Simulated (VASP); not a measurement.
# Al (Fm-3m) in VASP: single point with PBE

Aim: the single point of Al with PBE.

Everything below comes from runs of VASP 6.6.1. Logs are shortened: lines on timing, memory, paths and dates and some standing lists are left out, and cuts for length are marked.

### Step 1. The cell of the first run

Symmetry: Fm-3m, No. 225, cubic system. The conventional cell has a = 4.042 Å, b = 4.042 Å, c = 4.042 Å, α = 90.00°, β = 90.00°, γ = 90.00°. Al (site symmetry m-3m) has 12 Al at 2.86 Å within 3.8 Å.

### Step 2. Single point, PBE

INCAR

```
PREC     = Accurate       # precision mode
ENCUT    = 500            # plane-wave cutoff, eV
EDIFF    = 1E-6           # SCF threshold, eV
ISMEAR   = 0              # smearing method
SIGMA    = 0.1            # smearing width, eV
LREAL    = False          # projectors in reciprocal space
LASPH    = True           # aspherical terms in the spheres
NELM     = 120            # most SCF steps
ALGO     = Normal         # electronic algorithm
ISIF     = 2              # what is computed and relaxed
LWAVE    = False          # write WAVECAR
LCHARG   = False          # write CHGCAR
GGA      = PE             # functional
NBANDS   = 8              # bands
GGA_COMPAT= False
```

KPOINTS

```
regular mesh
0
Gamma
  18 18 18
```

POSCAR

```
Al
1.0
    0.0000000000      2.0208639497      2.0208639497
    2.0208639497      0.0000000000      2.0208639497
    2.0208639497      2.0208639497      0.0000000000
Al
1
Direct
    0.0000000000      0.0000000000      0.0000000000
```

Potentials or basis: VASP PAW PBE potentials, release 64 (Al).

Launch:

```
$ cat potpaw_PBE.64/Al/POTCAR > POTCAR
$ mpirun -np 1 vasp_std > vasp.out
```

OUTCAR:

```text
PREC = Accurate
   ENCUT = 500
   EDIFF = 1E-6
   ISMEAR = 0
   LREAL = False
   LASPH = True
   NELM = 120
   ISIF = 2
   GGA = PE

 ion  position               nearest neighbor table
   1  0.000  0.000  0.000-

  LATTYP: Found a face centered cubic cell.
 ALAT       =     4.0417278994

  Lattice vectors:

 A1 = (   0.0000000000,   2.0208639497,   2.0208639497)
 A2 = (   2.0208639497,   0.0000000000,   2.0208639497)
 A3 = (   2.0208639497,   2.0208639497,   0.0000000000)

Analysis of symmetry for initial positions (statically):
=====================================================================
 Subroutine PRICEL returns:
 Original cell was already a primitive cell.

 Routine SETGRP: Setting up the symmetry group for a
 face centered cubic supercell.

 Subroutine GETGRP returns: Found 48 space group operations
 (whereof 48 operations were pure point group operations)
 out of a pool of 48 trial point group operations.

The static configuration has the point symmetry O_h .

Analysis of symmetry for dynamics (positions and initial velocities):
=====================================================================
 Subroutine PRICEL returns:
 Original cell was already a primitive cell.

 Routine SETGRP: Setting up the symmetry group for a
 face centered cubic supercell.

 Subroutine GETGRP returns: Found 48 space group operations
 (whereof 48 operations were pure point group operations)
 out of a pool of 48 trial point group operations.

The dynamic configuration has the point symmetry O_h .

 Subroutine INISYM returns: Found 48 space group operations
 (whereof 48 operations are pure point group operations),
 and found     1 'primitive' translations

----------------------------------------------------------------------------------------

                                     Primitive cell

  volume of cell :      16.5060

  direct lattice vectors                    reciprocal lattice vectors
     0.000000000  2.020863950  2.020863950    -0.247418932  0.247418932  0.247418932
     2.020863950  0.000000000  2.020863950     0.247418932 -0.247418932  0.247418932
     2.020863950  2.020863950  0.000000000     0.247418932  0.247418932 -0.247418932

  length of vectors
     2.857933205  2.857933205  2.857933205     0.428542161  0.428542161  0.428542161

  position of ions in fractional coordinates (direct lattice)
     0.000000000  0.000000000  0.000000000

[... 76 lines left out ...]
   LREAL  =      F    real-space projection
   EDIFFG = 0.1E-04   stopping-criterion for IOM
   NSW    =      0    number of steps for IOM
   IBRION =     -1    ionic relax: 0-MD 1-quasi-New 2-CG
   NFREE  =      0    steps in history (QN), initial steepest desc. (CG)
   ISIF   =      2    stress and relaxation
   ISYM   =      2    0-nonsym 1-usesym 2-fastsym
   POTIM  = 0.5000    time-step for ionic-motion
   TEBEG  =    0.0;   TEEND  =   0.0 temperature during run
   PSTRESS=    0.0 pullay stress
   NELECT =       3.0000    total number of electrons
   NUPDOWN=      -1.0000    fix difference up-down
   EMIN   =  10.00;   EMAX   =-10.00  energy-range for DOS
   EFERMI =   0.00;   METHOD = LEGACY
   ISMEAR =     0;   SIGMA  =   0.10  broadening in eV -4-tet -1-fermi 0-gaus
   EFERMI_NEDOS =   21; number of points for ismear=-14 and -15
   IALGO  =     38    algorithm
   IMIX   =      4    mixing-type and parameters
     AMIX     =   0.40;   BMIX     =  1.00
     AMIX_MAG =   1.60;   BMIX_MAG =  1.00
  volume/ion in A,a.u.               =      16.51       111.39
  Fermi-wavevector in a.u.,A,eV,Ry     =   0.927331  1.752402 11.700235  0.859943
  Thomas-Fermi vector in A             =   2.053389
   LORBIT       =      0    0 simple, 1 ext, 2 COOP (PROOUT), +10 PAW based schemes
   GGA     = PE    functional components
   LHFCALC =     F    Hartree Fock is set to
   AEXX    =    0.0000 exact exchange contribution
   IVDW    =     0    specifies the selected vdW correction
   LEPSILON=     F    determine dielectric tensor
   LRPA    =     F    only Hartree local field effects (RPA)
 non-spin polarized calculation
 Gauss-broadening in eV      SIGMA  =   0.10
  energy-cutoff  :      500.00
  volume of cell :       16.51
 maximum number of plane-waves:       444
 NGX is ok and might be reduce to    24

 number of electron       3.0000000 magnetization

 Free energy of the ion-electron system (eV)
  ---------------------------------------------------
  ext. energy  EPLUGINS =         0.00000000
  ---------------------------------------------------
  free energy    TOTEN  =        -3.74452212 eV

  energy without entropy =       -3.74160009  energy(sigma->0) =       -3.74306111

 E-fermi :   7.9876     XC(G=0): -10.1952

 val. band max:        7.9814127714   @ k =  -0.2778   0.2778   0.0556
 cond. band min:       7.9888699740   @ k =  -0.2778   0.5000   0.2222
 fundamental gap:      0.0074572026
 Fermi energy:         7.9876136519

 k-point     1 :       0.0000    0.0000    0.0000
  band No.  band energies     occupation
      1      -3.1354      2.00000
      2      20.6138      0.00000
      3      20.6138      0.00000
      4      20.6138      0.00000
      5      22.1029      0.00000
      6      22.1029      0.00000
      7      22.1029      0.00000
      8      24.4597      0.00000
[... 243 lines left out ...]
 k-point    24 :      -0.2222    0.0556    0.0000
  band No.  band energies     occupation
      1      -1.4946      2.00000
      2      11.8365      0.00000
      3      17.2790      0.00000
      4      20.1299      0.00000
      5      21.8751      0.00000
      6      22.9254      0.00000
      7      23.3726      0.00000
      8      25.5746      0.00000

 [... further k-points ...]

------------------------ aborting loop because EDIFF is reached ----------------------------------------

  FORCE on cell =-STRESS in cart. coord.  units (eV):
  Direction    XX          YY          ZZ          XY          YZ          ZX
  --------------------------------------------------------------------------------------
  -------------------------------------------------------------------------------------
  Total       -0.0062466     -0.0062466     -0.0062466     -0.0000000      0.0000000     -0.0000000
  in kB       -0.6063348     -0.6063348     -0.6063348     -0.0000000      0.0000000     -0.0000000
  external PRESSURE =      -0.6063348 kB  Pullay stress =       0.0000000 kB

 VOLUME and BASIS-vectors are now :
 -----------------------------------------------------------------------------
  energy-cutoff  :      500.00
  volume of cell :       16.51
      direct lattice vectors                 reciprocal lattice vectors
     0.000000000  2.020863950  2.020863950    -0.247418932  0.247418932  0.247418932
     2.020863950  0.000000000  2.020863950     0.247418932 -0.247418932  0.247418932
     2.020863950  2.020863950  0.000000000     0.247418932  0.247418932 -0.247418932

 POSITION                                       TOTAL-FORCE (eV/Angst)
 -----------------------------------------------------------------------------------
      0.00000      0.00000      0.00000         0.000000      0.000000     -0.000000
 -----------------------------------------------------------------------------------
    total drift:                               -0.000000      0.000000      0.000000

  FREE ENERGIE OF THE ION-ELECTRON SYSTEM (eV)
  ---------------------------------------------------
  free  energy   TOTEN  =        -3.7445221246 eV

  energy  without entropy=       -3.7416000869  energy(sigma->0) =       -3.74306111
```

OSZICAR:

```text
N       E                     dE             d eps       ncg     rms          rms(c)
DAV:   1    -0.237779054429E+01   -0.23778E+01   -0.83070E+02  3176   0.195E+02
DAV:   2    -0.376003396108E+01   -0.13822E+01   -0.13472E+01  4288   0.187E+01
DAV:   3    -0.376696216989E+01   -0.69282E-02   -0.69232E-02  4112   0.147E+00
DAV:   4    -0.376698378743E+01   -0.21618E-04   -0.21616E-04  4824   0.684E-02
DAV:   5    -0.376698386305E+01   -0.75617E-07   -0.76398E-07  4096   0.221E-03    0.130E+00
DAV:   6    -0.375400259716E+01    0.12981E-01   -0.16515E-03  4208   0.193E-01    0.758E-01
DAV:   7    -0.374452895085E+01    0.94736E-02   -0.49477E-03  4040   0.314E-01    0.147E-01
DAV:   8    -0.374452404793E+01    0.49029E-05   -0.13042E-05  4464   0.258E-02    0.824E-03
DAV:   9    -0.374452247880E+01    0.15691E-05   -0.85788E-07  4392   0.406E-03    0.663E-04
DAV:  10    -0.374452212464E+01    0.35416E-06   -0.35344E-09  2712   0.418E-04
   1 F= -.37445221E+01 E0= -.37430611E+01  d E =-.292204E-02
```

stdout:

```text
POSCAR found type information on POSCAR Al
 POSCAR found :  1 types and       1 ions
 scaLAPACK will be used
 LDA part: xc-table for (Slater+PW92), standard interpolation
 POSCAR, INCAR and KPOINTS ok, starting setup
 FFT: planning ... GRIDC
 FFT: planning ... GRID_SOFT
 FFT: planning ... GRID
 WAVECAR not read
 entering main loop
```

It took 8 s on 1 thread of Intel Xeon 8481C, shared host; peak memory 0.14 GiB.

Results:

* Free energy: -3.7445 eV
* Pressure: -0.1 GPa
* Band gap on the k mesh: zero (an odd number of electrons rules out a gap without spin polarisation)
